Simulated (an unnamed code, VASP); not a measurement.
**CaS: VASP beside the unnamed code**

The input INCAR:

```
PREC = Accurate
ENCUT = 500
EDIFF = 1E-6
ISMEAR = 0
SIGMA = 0.1
LREAL = F
LASPH = T
NELM = 120
ALGO = Normal
ISIF = 2
LWAVE = F
LCHARG = F
GGA = CA
NBANDS = 15
GGA_COMPAT = F
```

Contents of KPOINTS:

```
Automatic mesh
0
Gamma
  6 6 6
```

The input POSCAR:

```
CaS
1.0
    0.0000000000      2.8250000000      2.8250000000
    2.8250000000      0.0000000000      2.8250000000
    2.8250000000      2.8250000000      0.0000000000
Ca S
1 1
Direct
    0.0000000000      0.0000000000      0.0000000000
    0.5000000000      0.5000000000      0.5000000000
```

Input for the unnamed code:

```yaml
crystal:
  lattice:
    - [0.0, 2.825, 2.825]
    - [2.825, 0.0, 2.825]
    - [2.825, 2.825, 0.0]
  atoms:
    - { symbol: Ca, position: [0.0, 0.0, 0.0] }
    - { symbol: S, position: [0.5, 0.5, 0.5] }
basis:
  ecutwfc: 420
kpoints:
  mp_grid: { grid: [6, 6, 6] }
hamiltonian:
  xc: lda
  pseudopotentials: { kind: paw, paw: { folder: soft_1 } }
scf:
  occupations: { method: gaussian, width: 0.1 }
output:
  forces: true
  stress: true
  eigenvalues: true
```

Alike in both runs: task single point; functional LDA; k mesh 6 × 6 × 6; occupations gaussian, width 0.1 eV; no spin polarisation.

|  | VASP | unnamed code |
| --- | --- | --- |
| version | VASP 6.6.1 | unnamed code |
| potentials or method | VASP PAW LDA potentials, release 64 (Ca_sv, S), cutoff 500 eV | scalar-relativistic, plane waves, PAW |
| valence electrons in the cell | 16 | 16 |

|  | VASP | unnamed code | unnamed code less VASP |
| --- | --- | --- | --- |
| gap on the k mesh at the Fermi level (eV) | 2.08 | 2.09 | +0.009 |
| least direct gap on the mesh (eV) | 2.92 | 2.93 | +0.010 |
| pressure (GPa) | -2.6 | -2.8 | -0.23 |

LDA's correlation is that of Perdew and Zunger in VASP and of Perdew and Wang (1992) in the unnamed code.

Run times:

- unnamed code: 0.36 s of wall time on 2 threads of an AMD EPYC 7R13 (Zen 3), started by `dft run input.yaml --threads 2 --pin off --max-ram 22528MiB --backend cpu --events-out ev --progress --plain --runs-dir out`.

Each time is that of a single run on a shared host, so it is rough. A time includes anything else that the run computed. The unnamed code was a development build. These times show the scale of the cost.
